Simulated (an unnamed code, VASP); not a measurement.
## Two plane-wave programs on C

```xyz
2
Lattice="2.4647 0.0000 0.0000 -1.2324 2.1345 0.0000 0.0000 0.0000 3.5674" Properties=species:S:1:pos:R:3 pbc="T T T"
C     0.0000    1.4230    0.0000
C     1.2324    0.7115    0.0000
```

Alike in both runs: task single point; functional PBE; dispersion D3(BJ); k mesh 30 × 30 × 18; occupations gaussian, width 0.15 eV; no spin polarisation.

|  | VASP | unnamed code |
| --- | --- | --- |
| version | VASP 6.6.1 | unnamed code |
| potentials or method | VASP PAW PBE potentials, release 64 (C) | scalar-relativistic, plane waves, PAW |
| plane-wave cutoff (eV) | 520 | 420 |
| valence electrons in the cell | 8 | 8 |

The unnamed code gave:

- gap on the k mesh at the Fermi level (eV): none
- pressure (GPa): 0.0
- traceless stress, the component that is largest in VASP (GPa): 0.07

Q: What did VASP give for the same quantities?

A: gap on the k mesh at the Fermi level (eV): none; pressure (GPa): 0.4; traceless stress, the component that is largest in VASP (GPa): -0.43.

A gap of «none» marks a metal or a gap that the smearing closes.

Cost of the runs:

|  | VASP | unnamed code |
| --- | --- | --- |
| wall time | not given | 12 s |
| run on | 1 core | 1 thread |
| processor | Intel Xeon 8259CL | Arm Neoverse V1 |
| launch command | `mpirun -np 1 vasp_std > vasp.out` | `dft run input.yaml --threads 1 --pin off --max-ram 2560MiB --backend cpu --events-out ev --progress --plain --runs-dir out` |

Each time is that of a single run on a host shared with other jobs, which can slow it. A run may also have computed things that aren't shown. The unnamed code was a development build. These times show the scale of the cost.
